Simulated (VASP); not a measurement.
# Au (P-1) in VASP: single point with PBE0

Aim: the single point of Au with PBE0.

All numbers are computed with VASP 6.6.1; they aren't measurements. Logs are shortened: lines on timing, memory, paths and dates and some standing lists are left out, and cuts for length are marked.

### 1 The cell of the first run

The typed cell holds 2 atoms: a = 2.815 Å, b = 2.820 Å, c = 5.191 Å, α = 103.14°, β = 102.66°, γ = 90.26°.

### 2 Single point, PBE0

File POSCAR:

```
Au
1.0
    2.8154890579      0.0000000000      0.0000000000
   -0.0129553469      2.8201795887      0.0000000000
   -1.1378916452     -1.1854109603      4.9240140333
Au
2
Direct
    0.6728620000      0.6659620000      0.2740550000
    0.3271380000      0.3340380000      0.7259450000
```

File INCAR.step1:

```
SYSTEM = Au
PREC = Accurate
ENCUT = 520
EDIFF = 1E-5
ISMEAR = -1
SIGMA = 0.05
LREAL = .FALSE.
LASPH = .TRUE.
NELM = 60
ALGO = Normal
ISIF = 2
LWAVE = .TRUE.
LCHARG = .FALSE.
GGA = PE
NBANDS = 18
KPAR = 4
```

File INCAR.step2:

```
SYSTEM = Au
PREC = Accurate
ENCUT = 520
EDIFF = 1E-7
ISMEAR = -1
SIGMA = 0.05
LREAL = .FALSE.
LASPH = .TRUE.
NELM = 60
ALGO = Normal
ISIF = 2
LWAVE = .FALSE.
LCHARG = .FALSE.
GGA = PE
LHFCALC = .TRUE.
AEXX = 0.25
PRECFOCK = Normal
ISTART = 1
NBANDS = 18
KPAR = 4
```

File KPOINTS:

```
Automatic mesh
0
G
  6 6 3
  0 0 0
```

Potentials or basis: VASP PAW PBE potentials, release 64 (Au).

The run is started by

```sh
cat potpaw_PBE.64/Au/POTCAR > POTCAR
cp INCAR.step1 INCAR
mpirun -np 4 vasp_std > vasp.out
cp INCAR.step2 INCAR
mpirun -np 4 vasp_std > vasp.out
```

OUTCAR:

```text
SYSTEM = Au
   PREC = Accurate
   ENCUT = 520
   EDIFF = 1E-7
   ISMEAR = -1
   LREAL = .FALSE.
   LASPH = .TRUE.
   NELM = 60
   ISIF = 2
   GGA = PE
   LHFCALC = .TRUE.
   AEXX = 0.25
   PRECFOCK = Normal
   ISTART = 1

 ion  position               nearest neighbor table
   1  0.673  0.666  0.274-   2 2.74   2 2.92   2 2.98   2 3.00   2 3.05
   2  0.327  0.334  0.726-   1 2.74   1 2.92   1 2.98   1 3.00   1 3.05

  LATTYP: Found a triclinic cell.
 ALAT       =     2.8154890579
 B/A-ratio  =     1.4186468224
 C/A-ratio  =     2.8424930260
 COS(alpha) =     0.0022337933
 COS(beta)  =     0.5581870929
 COS(gamma) =     0.7081406305

  Lattice vectors:

 A1 = (  -2.8154890579,   0.0000000000,   0.0000000000)
 A2 = (  -2.8284444048,   2.8201795887,   0.0000000000)
 A3 = (  -4.4671757768,  -4.4549482171,  -4.9240140333)

Analysis of symmetry for initial positions (statically):
=====================================================================
 Subroutine PRICEL returns:
 Original cell was already a primitive cell.

 Routine SETGRP: Setting up the symmetry group for a
 triclinic supercell.

 Subroutine GETGRP returns: Found  2 space group operations
 (whereof  2 operations were pure point group operations)
 out of a pool of  2 trial point group operations.

The static configuration has the point symmetry S_2 .

Analysis of symmetry for dynamics (positions and initial velocities):
=====================================================================
 Subroutine PRICEL returns:
 Original cell was already a primitive cell.

 Routine SETGRP: Setting up the symmetry group for a
 triclinic supercell.

 Subroutine GETGRP returns: Found  2 space group operations
 (whereof  2 operations were pure point group operations)
 out of a pool of  2 trial point group operations.

The dynamic configuration has the point symmetry S_2 .

 Subroutine INISYM returns: Found  2 space group operations
 (whereof  2 operations are pure point group operations),
 and found     1 'primitive' translations

----------------------------------------------------------------------------------------

                                     Primitive cell

  volume of cell :      39.0976

  direct lattice vectors                    reciprocal lattice vectors
     2.815489058  0.000000000  0.000000000     0.355178081  0.001631618  0.082470989
    -0.012955347  2.820179589  0.000000000     0.000000000  0.354587348  0.085363633
    -1.137891645 -1.185410960  4.924014033     0.000000000  0.000000000  0.203086342

  length of vectors
     2.815489058  2.820209346  5.190945072     0.364630766  0.364717887  0.203086342

  position of ions in fractional coordinates (direct lattice)
     0.672862000  0.665962000  0.274055000
     0.327138000  0.334038000  0.725945000

  ion indices of the primitive-cell ions
   primitive index   ion index
                 1           1
                 2           2

----------------------------------------------------------------------------------------

 KPOINTS: Automatic mesh

Automatic generation of k-mesh.
 Grid dimensions read from file:
 generate k-points for:    6    6    3

 Generating k-lattice:

  Cartesian coordinates                     Fractional coordinates (reciprocal lattice)
     0.059196347  0.000271936  0.013745165     0.166666667  0.000000000  0.000000000
     0.000000000  0.059097891  0.014227272     0.000000000  0.166666667  0.000000000
     0.000000000  0.000000000  0.067695447     0.000000000  0.000000000  0.333333333

  Length of vectors
     0.060771794  0.060786314  0.067695447

  Shift w.r.t. Gamma in fractional coordinates (k-lattice)
     0.000000000  0.000000000  0.000000000

 Subroutine IBZKPT returns following result:
 ===========================================

 Found     56 irreducible k-points:

 Following reciprocal coordinates:
            Coordinates               Weight
  0.000000  0.000000  0.000000      1.000000
  0.166667  0.000000  0.000000      2.000000
  0.333333  0.000000  0.000000      2.000000
  0.500000  0.000000  0.000000      1.000000
  0.000000  0.166667  0.000000      2.000000
  0.166667  0.166667  0.000000      2.000000
[... 16 lines left out ...]
  0.333333  0.000000  0.333333      2.000000
  0.500000  0.000000  0.333333      2.000000
 [... further k-points ...]
   k-points           NKPTS =     56   k-points in BZ     NKDIM =    108   number of bands    NBANDS=     18
   number of dos      NEDOS =    301   number of ions     NIONS =      2
   total plane-waves  NPLWV =  23040
   dimension x,y,z NGX =    24 NGY =   24 NGZ =   40
   dimension x,y,z NGXF=    48 NGYF=   48 NGZF=   80
   ions per type =               2
   NGX,Y,Z   is equivalent  to a cutoff of  14.17, 14.15, 12.81 a.u.
   NGXF,Y,Z  is equivalent  to a cutoff of  28.34, 28.30, 25.62 a.u.
 SYSTEM =  Au
   PREC   = accura    normal or accurate (medium, high low for compatibility)
   ISTART =      1    job   : 0-new  1-cont  2-samecut
   ICHARG =      0    charge: 1-file 2-atom 10-const
   ISPIN  =      1    spin polarized calculation?
   LNONCOLLINEAR =      F non collinear calculations
   LSORBIT =      F    spin-orbit coupling
   LASPH  =      T    aspherical Exc in radial PAW
   ENCUT  =  520.0 eV  38.22 Ry    6.18 a.u.   5.23  5.24  9.65*2*pi/ulx,y,z
   NELM   =     60;   NELMIN=  2; NELMDL=  0     # of ELM steps
   EDIFF  = 0.1E-06   stopping-criterion for ELM
   LREAL  =      F    real-space projection
   EDIFFG = 0.1E-05   stopping-criterion for IOM
   NSW    =      0    number of steps for IOM
   IBRION =     -1    ionic relax: 0-MD 1-quasi-New 2-CG
   NFREE  =      0    steps in history (QN), initial steepest desc. (CG)
   ISIF   =      2    stress and relaxation
   ISYM   =      3    0-nonsym 1-usesym 2-fastsym
   POTIM  = 0.5000    time-step for ionic-motion
   TEBEG  =    0.0;   TEEND  =   0.0 temperature during run
   PSTRESS=    0.0 pullay stress
   NELECT =      22.0000    total number of electrons
   NUPDOWN=      -1.0000    fix difference up-down
   EMIN   =  10.00;   EMAX   =-10.00  energy-range for DOS
   EFERMI =   0.00;   METHOD = LEGACY
   ISMEAR =    -1;   SIGMA  =   0.05  broadening in eV -4-tet -1-fermi 0-gaus
   EFERMI_NEDOS =   21; number of points for ismear=-14 and -15
   IALGO  =     38    algorithm
   IMIX   =      1    mixing-type and parameters
     AMIX     =   0.40;   BMIX     =  1.00
     AMIX_MAG =   1.60;   BMIX_MAG =  1.00
  volume/ion in A,a.u.               =      19.55       131.92
  Fermi-wavevector in a.u.,A,eV,Ry     =   1.351551  2.554061 24.853627  1.826690
  Thomas-Fermi vector in A             =   2.478963
   LORBIT       =      0    0 simple, 1 ext, 2 COOP (PROOUT), +10 PAW based schemes
   GGA     = PE    functional components
   LHFCALC =     T    Hartree Fock is set to
   PRECFOCK=normal    Normal, Fast or Accurate (Low or Medium for compatibility)
   ENCUT4O =  -1.0   cutoff for four orbital integrals eV
   NKREDX  =     1    reduce k-point grid by
   NKREDY  =     1    reduce k-point grid by
   NKREDZ  =     1    reduce k-point grid by
   AEXX    =    0.2500 exact exchange contribution
   HFSCREEN=    0.0000 screening length (either q_TF or 0.3 A-1)
   HFSCREENC=   0.0000 screening length for correlation (either q_TF or 0.3 A-1)
   ENCUTFOCK=  -1.0 apply spherical cutoff to Coloumb kernel
   IVDW    =     0    specifies the selected vdW correction
   LEPSILON=     F    determine dielectric tensor
   LRPA    =     F    only Hartree local field effects (RPA)
 non-spin polarized calculation
  energy-cutoff  :      520.00
  volume of cell :       39.10
 maximum number of plane-waves:      1064
 NGX is ok and might be reduce to    24

 number of electron      22.0000000 magnetization

 Free energy of the ion-electron system (eV)
  ---------------------------------------------------
  ext. energy  EPLUGINS =         0.00000000
  ---------------------------------------------------
  free energy    TOTEN  =        -7.07153079 eV

  energy without entropy =       -7.07152646  energy(sigma->0) =       -7.07152862

 E-fermi :   7.1533     XC(G=0):  -9.2787

 val. band max:        6.7356859507   @ k =   0.0000   0.0000   0.0000
 cond. band min:       7.5816670467   @ k =   0.0000   0.5000   0.0000
 fundamental gap:      0.8459810960
 Fermi energy:         7.1532801004

 k-point     1 :       0.0000    0.0000    0.0000
  band No.  band energies     occupation
      1      -2.8229      2.00000
      2      -0.4966      2.00000
      3      -0.3170      2.00000
      4       0.2384      2.00000
      5       0.8297      2.00000
      6       2.6196      2.00000
[... 10 lines left out ...]
     17      24.2403      0.00000
     18      26.0562      0.00000

 k-point     2 :       0.1667    0.0000    0.0000
  band No.  band energies     occupation
      1      -2.0958      2.00000
      2      -0.2693      2.00000
      3       0.2935      2.00000
      4       0.5483      2.00000
      5       1.1843      2.00000
      6       2.0310      2.00000
[... 10 lines left out ...]
     17      25.0708      0.00000
     18      25.8568      0.00000

 k-point     3 :       0.3333    0.0000    0.0000
  band No.  band energies     occupation
      1      -0.7471      2.00000
      2      -0.0848      2.00000
      3       0.6697      2.00000
      4       0.9530      2.00000
      5       1.6156      2.00000
      6       2.2053      2.00000
[... 10 lines left out ...]
     17      24.8943      0.00000
     18      25.5065      0.00000

 k-point     4 :       0.5000    0.0000    0.0000
  band No.  band energies     occupation
      1      -0.3001      2.00000
      2      -0.2252      2.00000
      3       0.6689      2.00000
      4       0.8363      2.00000
      5       1.9484      2.00000
      6       2.0458      2.00000
[... 10 lines left out ...]
     17      24.2532      0.00000
     18      25.8043      0.00000

 k-point     5 :       0.0000    0.1667    0.0000
  band No.  band energies     occupation
      1      -2.1012      2.00000
      2      -0.2940      2.00000
      3       0.3192      2.00000
      4       0.5426      2.00000
      5       1.1900      2.00000
      6       1.9960      2.00000
[... 10 lines left out ...]
     17      24.9738      0.00000
     18      26.0213      0.00000

 k-point     6 :       0.1667    0.1667    0.0000
  band No.  band energies     occupation
      1      -1.2911      2.00000
      2       0.3188      2.00000
      3       0.3988      2.00000
      4       1.0141      2.00000
      5       1.3656      2.00000
      6       1.6890      2.00000
[... 10 lines left out ...]
     17      22.7320      0.00000
     18      26.0197      0.00000

 k-point     7 :       0.3333    0.1667    0.0000
  band No.  band energies     occupation
      1      -0.0566      2.00000
      2       0.3122      2.00000
      3       0.6106      2.00000
      4       1.2150      2.00000
      5       1.5026      2.00000
      6       1.6492      2.00000
[... 10 lines left out ...]
     17      22.8101      0.00000
     18      24.4068      0.00000

 k-point     8 :       0.5000    0.1667    0.0000
  band No.  band energies     occupation
      1      -0.1624      2.00000
      2       0.3790      2.00000
      3       0.7024      2.00000
      4       1.1529      2.00000
      5       1.3109      2.00000
      6       1.6559      2.00000
[... 10 lines left out ...]
     17      22.9688      0.00000
     18      23.8357      0.00000
[... 229 lines left out ...]
     17      19.5821      0.00000
     18      20.6247      0.00000

 k-point    20 :       0.5000    0.5000    0.0000
  band No.  band energies     occupation
      1      -0.5854      2.00000
      2      -0.2404      2.00000
      3      -0.1853      2.00000
      4       0.3414      2.00000
      5       1.8878      2.00000
      6       2.2937      2.00000
[... 10 lines left out ...]
     17      17.4030      0.00000
     18      18.8485      0.00000

 k-point    21 :       0.0000    0.0000    0.3333
  band No.  band energies     occupation
      1      -2.0022      2.00000
      2      -0.7811      2.00000
      3      -0.4430      2.00000
      4       0.4032      2.00000
      5       1.0843      2.00000
      6       2.0996      2.00000
[... 10 lines left out ...]
     17      24.3528      0.00000
     18      25.9041      0.00000

 k-point    22 :       0.1667    0.0000    0.3333
  band No.  band energies     occupation
      1      -1.1229      2.00000
      2      -0.5279      2.00000
      3       0.0884      2.00000
      4       0.6579      2.00000
      5       0.9940      2.00000
      6       2.0763      2.00000
[... 10 lines left out ...]
     17      23.8996      0.00000
     18      24.0170      0.00000

 k-point    23 :       0.3333    0.0000    0.3333
  band No.  band energies     occupation
      1      -0.4942      2.00000
      2      -0.2965      2.00000
      3       0.1543      2.00000
      4       1.2838      2.00000
      5       1.7064      2.00000
      6       2.1525      2.00000
[... 10 lines left out ...]
     17      22.9510      0.00000
     18      24.5248      0.00000

 k-point    24 :       0.5000    0.0000    0.3333
  band No.  band energies     occupation
      1      -0.7282      2.00000
      2      -0.2161      2.00000
      3       0.4587      2.00000
      4       0.8324      2.00000
      5       2.0851      2.00000
      6       2.2401      2.00000
[... 10 lines left out ...]
     17      23.7170      0.00000
     18      25.3164      0.00000

 [... further k-points ...]

------------------------ aborting loop because EDIFF is reached ----------------------------------------

  FORCE on cell =-STRESS in cart. coord.  units (eV):
  Direction    XX          YY          ZZ          XY          YZ          ZX
  --------------------------------------------------------------------------------------
  -------------------------------------------------------------------------------------
  Total       -1.3696126     -1.4468795     -0.3250272      0.0017513      0.1909155      0.2140388
  in kB      -56.1252691    -59.2915859    -13.3192699      0.0717660      7.8235148      8.7710813
  external PRESSURE =     -42.9120416 kB  Pullay stress =       0.0000000 kB

 VOLUME and BASIS-vectors are now :
 -----------------------------------------------------------------------------
  energy-cutoff  :      520.00
  volume of cell :       39.10
      direct lattice vectors                 reciprocal lattice vectors
     2.815489058  0.000000000  0.000000000     0.355178081  0.001631618  0.082470989
    -0.012955347  2.820179589  0.000000000     0.000000000  0.354587348  0.085363633
    -1.137891645 -1.185410960  4.924014033     0.000000000  0.000000000  0.203086342

 POSITION                                       TOTAL-FORCE (eV/Angst)
 -----------------------------------------------------------------------------------
      1.57396      1.55326      1.34945         0.023585      0.022267      0.061537
      0.09068      0.08150      3.57456        -0.023585     -0.022267     -0.061537
 -----------------------------------------------------------------------------------
    total drift:                               -0.000000      0.000000      0.000000

  FREE ENERGIE OF THE ION-ELECTRON SYSTEM (eV)
  ---------------------------------------------------
  free  energy   TOTEN  =        -7.0715307872 eV

  energy  without entropy=       -7.0715264562  energy(sigma->0) =       -7.07152862
```

It took 39 min on 4 MPI ranks of Oxide Virtual Turin-like, shared host; peak memory 0.17 GiB.

What came out:

- Free energy: -7.0715 eV
- Pressure: -4.3 GPa
- Largest force: 0.070 eV/Å
- Band gap on the k mesh: zero (bands 11 and 12 overlap by 7.20 eV)

Forces on the atoms (eV/Å):
```
Au   0.024  0.022  0.062
Au  -0.024 -0.022 -0.062
```

Levels at points of the mesh, in eV from the Fermi level:
```tsv
k point	band 9	band 10	band 11	band 12	band 13	band 14
(0.00, 0.00, 0.00)	-3.79	-3.66	-3.25	-0.42	3.42	15.29
(0.50, 0.00, 0.00)	-3.90	-3.39	0.49	1.41	3.38	6.50
(0.00, 0.50, 0.00)	-3.86	-3.43	0.43	1.42	3.22	6.45
(0.50, 0.50, 0.00)	-2.09	-2.07	3.26	5.41	7.16	7.52
```

Caveat: the k points lie up to 0.43 Å⁻¹ apart, too coarse for converged energies and pressures of a metal; the PAW data sets were made with another functional, which shifts forces and pressure a little; spin-orbit coupling is left out, which moves the levels of the heavy elements.

The gap in the log of VASP goes by the Fermi energy; the results here count the filled bands.